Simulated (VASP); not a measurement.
# MnO (R-3m) in VASP: further runs

MnO is run at these levels: PBE; tasks: single point.

Everything below comes from runs of VASP 6.6.1. Logs are shortened: lines on timing, memory, paths and dates and some standing lists are left out, and cuts for length are marked.

## Step 1: The cell of the first run

Symmetry: R-3m, No. 166, trigonal system. The conventional cell has a = 3.109 Å, b = 3.109 Å, c = 6.162 Å, α = 90.00°, β = 90.00°, γ = 120.00°. Within 2.8 Å of Mn (site symmetry -3m) lie 6 O at 2.07 Å and 6 Mn at 2.73 Å. Within 2.8 Å of O (site symmetry -3m) lie 6 Mn at 2.07 Å and 6 O at 2.73 Å.

## Step 2: Single point, PBE (8.59 Å³/atom)

Input file INCAR:

```
PREC     = Accurate       # precision mode
ENCUT    = 700            # plane-wave cutoff, eV
EDIFF    = 1E-6           # SCF threshold, eV
ISMEAR   = 0              # smearing method
SIGMA    = 0.05           # smearing width, eV
LREAL    = F              # projectors in reciprocal space
LASPH    = T              # aspherical terms in the spheres
NELM     = 120            # most SCF steps
ALGO     = Normal         # electronic algorithm
ISIF     = 2              # what is computed and relaxed
LWAVE    = F              # write WAVECAR
LCHARG   = F              # write CHGCAR
GGA      = PE             # functional
NBANDS   = 18             # bands
GGA_COMPAT= F
```

Input file KPOINTS:

```
Automatic mesh
0
Gamma
  14 14 14
```

Input file POSCAR:

```
MnO
1.0
    1.5543256950      0.8973903598      2.0540009538
   -1.5543256950      0.8973903598      2.0540009538
    0.0000000000     -1.7947807155      2.0540009556
Mn O
1 1
Direct
    1.0000000000      0.0000000000      0.0000000000
    0.5000000000      0.5000000000      0.5000000000
```

Potentials or basis: VASP PAW PBE potentials, release 64 (Mn_sv, O).

Command:

```console
> cat potpaw_PBE.64/Mn_sv/POTCAR potpaw_PBE.64/O/POTCAR > POTCAR
> mpirun -np 1 vasp_std > vasp.out
```

OUTCAR:

```text
PREC = Accurate
   ENCUT = 700
   EDIFF = 1E-6
   ISMEAR = 0
   LREAL = F
   LASPH = T
   NELM = 120
   ISIF = 2
   GGA = PE

 ion  position               nearest neighbor table
   1  0.000  0.000  0.000-   2 2.07   2 2.07   2 2.07   2 2.07   2 2.07   2 2.07
   2  0.500  0.500  0.500-   1 2.07   1 2.07   1 2.07   1 2.07   1 2.07   1 2.07

  LATTYP: Found a trigonal (rhomboedric) cell.
 ALAT       =     2.7276652548
 COS(alpha) =     0.3505706600

  Lattice vectors:

 A1 = (   1.5543256950,   0.8973903598,   2.0540009538)
 A2 = (  -1.5543256950,   0.8973903598,   2.0540009538)
 A3 = (   0.0000000000,  -1.7947807155,   2.0540009556)

Analysis of symmetry for initial positions (statically):
=====================================================================
 Subroutine PRICEL returns:
 Original cell was already a primitive cell.

 Routine SETGRP: Setting up the symmetry group for a
 trigonal (rhombohedral) supercell.

 Subroutine GETGRP returns: Found 12 space group operations
 (whereof 12 operations were pure point group operations)
 out of a pool of 12 trial point group operations.

The static configuration has the point symmetry D_3d.

Analysis of symmetry for dynamics (positions and initial velocities):
=====================================================================
 Subroutine PRICEL returns:
 Original cell was already a primitive cell.

 Routine SETGRP: Setting up the symmetry group for a
 trigonal (rhombohedral) supercell.

 Subroutine GETGRP returns: Found 12 space group operations
 (whereof 12 operations were pure point group operations)
 out of a pool of 12 trial point group operations.

The dynamic configuration has the point symmetry D_3d.

 Subroutine INISYM returns: Found 12 space group operations
 (whereof 12 operations are pure point group operations),
 and found     1 'primitive' translations

----------------------------------------------------------------------------------------

                                     Primitive cell

  volume of cell :      17.1900

  direct lattice vectors                    reciprocal lattice vectors
     1.554325695  0.897390360  2.054000954     0.321682902  0.185723710  0.162284897
    -1.554325695  0.897390360  2.054000954    -0.321682902  0.185723710  0.162284897
     0.000000000 -1.794780715  2.054000956     0.000000000 -0.371447420  0.162284897

  length of vectors
     2.727665255  2.727665255  2.727665255     0.405351173  0.405351173  0.405351173

  position of ions in fractional coordinates (direct lattice)
     0.000000000  0.000000000  0.000000000
     0.500000000  0.500000000  0.500000000

  ion indices of the primitive-cell ions
   primitive index   ion index
                 1           1
                 2           2

----------------------------------------------------------------------------------------

 KPOINTS: Automatic mesh

Automatic generation of k-mesh.
 Grid dimensions read from file:
 generate k-points for:   14   14   14

 Generating k-lattice:

  Cartesian coordinates                     Fractional coordinates (reciprocal lattice)
     0.022977350  0.013265979  0.011591778     0.071428571  0.000000000 -0.000000000
    -0.022977350  0.013265979  0.011591778     0.000000000  0.071428571 -0.000000000
     0.000000000 -0.026531959  0.011591778     0.000000000  0.000000000  0.071428571

  Length of vectors
     0.028953655  0.028953655  0.028953655

  Shift w.r.t. Gamma in fractional coordinates (k-lattice)
     0.000000000  0.000000000  0.000000000

 Subroutine IBZKPT returns following result:
 ===========================================

 Found    288 irreducible k-points:

 Following reciprocal coordinates:
            Coordinates               Weight
  0.000000  0.000000  0.000000      1.000000
  0.071429  0.000000  0.000000      6.000000
  0.142857 -0.000000  0.000000      6.000000
  0.214286 -0.000000  0.000000      6.000000
  0.285714  0.000000  0.000000      6.000000
  0.357143 -0.000000  0.000000      6.000000
[... 16 lines left out ...]
  0.214286  0.142857  0.000000     12.000000
  0.285714  0.142857  0.000000     12.000000
 [... further k-points ...]
   k-points           NKPTS =    288   k-points in BZ     NKDIM =    288   number of bands    NBANDS=     18
   number of dos      NEDOS =    301   number of ions     NIONS =      2
   total plane-waves  NPLWV =  13824
   dimension x,y,z NGX =    24 NGY =   24 NGZ =   24
   dimension x,y,z NGXF=    48 NGYF=   48 NGZF=   48
   ions per type =               1   1
   NGX,Y,Z   is equivalent  to a cutoff of  14.63, 14.63, 14.63 a.u.
   NGXF,Y,Z  is equivalent  to a cutoff of  29.26, 29.26, 29.26 a.u.
 SYSTEM =  unknown system
   PREC   = accura    normal or accurate (medium, high low for compatibility)
   ISTART =      0    job   : 0-new  1-cont  2-samecut
   ICHARG =      2    charge: 1-file 2-atom 10-const
   ISPIN  =      1    spin polarized calculation?
   LNONCOLLINEAR =      F non collinear calculations
   LSORBIT =      F    spin-orbit coupling
   LASPH  =      T    aspherical Exc in radial PAW
   ENCUT  =  700.0 eV  51.45 Ry    7.17 a.u.   5.88  5.88  5.88*2*pi/ulx,y,z
   NELM   =    120;   NELMIN=  2; NELMDL= -5     # of ELM steps
   EDIFF  = 0.1E-05   stopping-criterion for ELM
   LREAL  =      F    real-space projection
[... 7 lines left out ...]
   TEBEG  =    0.0;   TEEND  =   0.0 temperature during run
   PSTRESS=    0.0 pullay stress
   NELECT =      21.0000    total number of electrons
   NUPDOWN=      -1.0000    fix difference up-down
   EMIN   =  10.00;   EMAX   =-10.00  energy-range for DOS
   EFERMI =   0.00;   METHOD = LEGACY
   ISMEAR =     0;   SIGMA  =   0.05  broadening in eV -4-tet -1-fermi 0-gaus
   EFERMI_NEDOS =   21; number of points for ismear=-14 and -15
   IALGO  =     38    algorithm
   IMIX   =      4    mixing-type and parameters
     AMIX     =   0.40;   BMIX     =  1.00
     AMIX_MAG =   1.60;   BMIX_MAG =  1.00
  volume/ion in A,a.u.               =       8.59        58.00
  Fermi-wavevector in a.u.,A,eV,Ry     =   1.750073  3.307158 41.671317  3.062755
  Thomas-Fermi vector in A             =   2.820863
   LORBIT       =      0    0 simple, 1 ext, 2 COOP (PROOUT), +10 PAW based schemes
   GGA     = PE    functional components
   LHFCALC =     F    Hartree Fock is set to
   AEXX    =    0.0000 exact exchange contribution
   IVDW    =     0    specifies the selected vdW correction
   LEPSILON=     F    determine dielectric tensor
   LRPA    =     F    only Hartree local field effects (RPA)
 non-spin polarized calculation
 Gauss-broadening in eV      SIGMA  =   0.05
  energy-cutoff  :      700.00
  volume of cell :       17.19
 maximum number of plane-waves:       747
   NGX = 11   NGY = 11   NGZ = 11

 number of electron      21.0000007 magnetization

 Free energy of the ion-electron system (eV)
  ---------------------------------------------------
  ext. energy  EPLUGINS =         0.00000000
  ---------------------------------------------------
  free energy    TOTEN  =       -15.08793083 eV

  energy without entropy =      -15.08352394  energy(sigma->0) =      -15.08572738

 E-fermi :  12.4766     XC(G=0): -13.5545

 val. band max:       12.4762273849   @ k =   0.1429   0.0714   0.0714
 cond. band min:      12.4771069739   @ k =  -0.4286   0.2857   0.2857
 fundamental gap:      0.0008795889
 Fermi energy:        12.4766302274

 k-point     1 :       0.0000    0.0000    0.0000
  band No.  band energies     occupation
      1     -67.1469      2.00000
      2     -35.9267      2.00000
      3     -35.9267      2.00000
      4     -35.6726      2.00000
      5      -9.6830      2.00000
      6       7.5665      2.00000
[... 10 lines left out ...]
     17      30.3237      0.00000
     18      36.3899      0.00000

 k-point     2 :       0.0714    0.0000    0.0000
  band No.  band energies     occupation
      1     -67.1457      2.00000
      2     -35.9340      2.00000
      3     -35.9265      2.00000
      4     -35.6766      2.00000
      5      -9.6227      2.00000
      6       7.2031      2.00000
[... 10 lines left out ...]
     17      30.7981      0.00000
     18      35.5896      0.00000

 k-point     3 :       0.1429   -0.0000    0.0000
  band No.  band energies     occupation
      1     -67.1425      2.00000
      2     -35.9550      2.00000
      3     -35.9258      2.00000
      4     -35.6869      2.00000
      5      -9.4496      2.00000
      6       6.3108      2.00000
[... 10 lines left out ...]
     17      31.7059      0.00000
     18      34.7708      0.00000

 k-point     4 :       0.2143   -0.0000    0.0000
  band No.  band energies     occupation
      1     -67.1378      2.00000
      2     -35.9874      2.00000
      3     -35.9248      2.00000
      4     -35.6996      2.00000
      5      -9.1877      2.00000
      6       5.2439      2.00000
[... 10 lines left out ...]
     17      32.6984      0.00000
     18      33.9046      0.00000

 k-point     5 :       0.2857    0.0000    0.0000
  band No.  band energies     occupation
      1     -67.1327      2.00000
      2     -36.0255      2.00000
      3     -35.9237      2.00000
      4     -35.7112      2.00000
      5      -8.8780      2.00000
      6       4.2245      2.00000
[... 10 lines left out ...]
     17      32.7853      0.00000
     18      33.7790      0.00000

 k-point     6 :       0.3571   -0.0000    0.0000
  band No.  band energies     occupation
      1     -67.1280      2.00000
      2     -36.0613      2.00000
      3     -35.9227      2.00000
      4     -35.7199      2.00000
      5      -8.5779      2.00000
      6       3.3870      2.00000
[... 307 lines left out ...]
 k-point    21 :      -0.0714    0.0714    0.0000
  band No.  band energies     occupation
      1     -67.1443      2.00000
      2     -35.9422      2.00000
      3     -35.9294      2.00000
      4     -35.6802      2.00000
      5      -9.5350      2.00000
      6       6.7033      2.00000
[... 10 lines left out ...]
     17      31.4950      0.00000
     18      34.7766      0.00000

 k-point    22 :       0.1429    0.1429    0.0000
  band No.  band energies     occupation
      1     -67.1393      2.00000
      2     -35.9461      2.00000
      3     -35.9427      2.00000
      4     -35.7044      2.00000
      5      -9.3507      2.00000
      6       5.9820      2.00000
[... 10 lines left out ...]
     17      30.8120      0.00000
     18      33.2710      0.00000

 k-point    23 :       0.2143    0.1429    0.0000
  band No.  band energies     occupation
      1     -67.1352      2.00000
      2     -35.9713      2.00000
      3     -35.9406      2.00000
      4     -35.7187      2.00000
      5      -9.1588      2.00000
      6       5.3293      2.00000
[... 10 lines left out ...]
     17      30.3262      0.00000
     18      32.8188      0.00000

 k-point    24 :       0.2857    0.1429    0.0000
  band No.  band energies     occupation
      1     -67.1303      2.00000
      2     -36.0060      2.00000
      3     -35.9382      2.00000
      4     -35.7310      2.00000
      5      -8.9063      2.00000
      6       4.5788      2.00000
[... 10 lines left out ...]
     17      30.6104      0.00000
     18      32.3623      0.00000

 [... further k-points ...]

------------------------ aborting loop because EDIFF is reached ----------------------------------------

  FORCE on cell =-STRESS in cart. coord.  units (eV):
  Direction    XX          YY          ZZ          XY          YZ          ZX
  --------------------------------------------------------------------------------------
  -------------------------------------------------------------------------------------
  Total       -0.6188330     -0.6188330     -0.5985844      0.0000000      0.0000000      0.0000000
  in kB      -57.6778072    -57.6778072    -55.7905546      0.0000000      0.0000000      0.0000000
  external PRESSURE =     -57.0487230 kB  Pullay stress =       0.0000000 kB

 VOLUME and BASIS-vectors are now :
 -----------------------------------------------------------------------------
  energy-cutoff  :      700.00
  volume of cell :       17.19
      direct lattice vectors                 reciprocal lattice vectors
     1.554325695  0.897390360  2.054000954     0.321682902  0.185723710  0.162284897
    -1.554325695  0.897390360  2.054000954    -0.321682902  0.185723710  0.162284897
     0.000000000 -1.794780715  2.054000956     0.000000000 -0.371447420  0.162284897

 POSITION                                       TOTAL-FORCE (eV/Angst)
 -----------------------------------------------------------------------------------
      0.00000      0.00000      0.00000         0.000000     -0.000000     -0.000000
      0.00000      0.00000      3.08100        -0.000000      0.000000      0.000000
 -----------------------------------------------------------------------------------
    total drift:                               -0.000000     -0.000000     -0.000000

  FREE ENERGIE OF THE ION-ELECTRON SYSTEM (eV)
  ---------------------------------------------------
  free  energy   TOTEN  =       -15.0879308305 eV

  energy  without entropy=      -15.0835239391  energy(sigma->0) =      -15.08572738
```

Wall time 53 s (1 thread of Intel Xeon Platinum 8375C at 2.90GHz (Ice Lake), shared host); peak memory 0.24 GiB.

Results:

- Free energy: -15.0879 eV
- Pressure: -5.7 GPa
- Band gap on the k mesh: zero (an odd number of electrons rules out a gap without spin polarisation)

Caveat: the cell stands under tension; an odd number of electrons without spin polarisation forces a metal; a magnetic or distorted state may lie lower; the run has no spin polarisation; semilocal functionals often make such compounds metallic where correlation or magnetic order opens a gap, which also shifts bond lengths. With open d or f shells a metallic result of PBE can be an artefact of self-interaction; +U or a hybrid may open a gap.

## Step 3: Single point, PBE (8.26 Å³/atom)

This run uses another cell than the first one, of 8.26 Å³/atom.

Input file INCAR:

```
PREC = Accurate
ENCUT = 700
EDIFF = 1E-6
ISMEAR = 0
SIGMA = 0.05
LREAL = F
LASPH = T
NELM = 120
ALGO = Normal
ISIF = 2
LWAVE = F
LCHARG = F
GGA = PE
NBANDS = 18
GGA_COMPAT = F
```

Input file KPOINTS:

```
regular mesh
0
Gamma
  14 14 14
```

Input file POSCAR:

```
MnO
1.0
    1.5390319197      0.8885604945      2.0128682215
   -1.5390319197      0.8885604945      2.0128682215
    0.0000000000     -1.7771209849      2.0128682232
Mn O
1 1
Direct
    1.0000000000      0.0000000000      0.0000000000
    0.5000000000      0.5000000000      0.5000000000
```

Potentials or basis: VASP PAW PBE potentials, release 64 (Mn_sv, O).

Command:

```console
> cat potpaw_PBE.64/Mn_sv/POTCAR potpaw_PBE.64/O/POTCAR > POTCAR
> mpirun -np 1 vasp_std > vasp.out
```

Wall time 3.2 min (1 thread of AMD EPYC 7R43 (Zen 3), shared host); peak memory 0.2 GiB.

The run converged. Its results:

- Free energy: -15.0889 eV
- Pressure: 4.2 GPa
- Band gap on the k mesh: zero (an odd number of electrons rules out a gap without spin polarisation)

Stress tensor (GPa, compression positive):
```
4.22 0.00 0.00
0.00 4.22 0.00
0.00 0.00 4.32
```

Levels at points of the mesh, in eV from the Fermi level:
```
           k point  band 6  band 7  band 8  band 9  band 10  band 11  band 12  band 13  band 14  band 15
(0.00, 0.00, 0.00)   -5.09   -5.09   -4.06   -2.63    -2.63    -1.00    -0.78    -0.78     2.41    16.17
(0.50, 0.00, 0.00)  -10.21   -7.44   -5.99   -1.24    -0.91     0.83     1.96     2.51     5.64    10.54
(0.50, 0.50, 0.00)   -8.58   -6.80   -5.07   -3.69    -0.53    -0.04     0.33     0.59     8.73    10.13
(0.50, 0.50, 0.50)   -9.75   -8.32   -8.32    0.32     0.32     0.50     2.80     2.80     4.37    12.16
```

Caveat: the cell stands under pressure; an odd number of electrons without spin polarisation forces a metal; a magnetic or distorted state may lie lower; the run has no spin polarisation; semilocal functionals often make such compounds metallic where correlation or magnetic order opens a gap, which also shifts bond lengths.
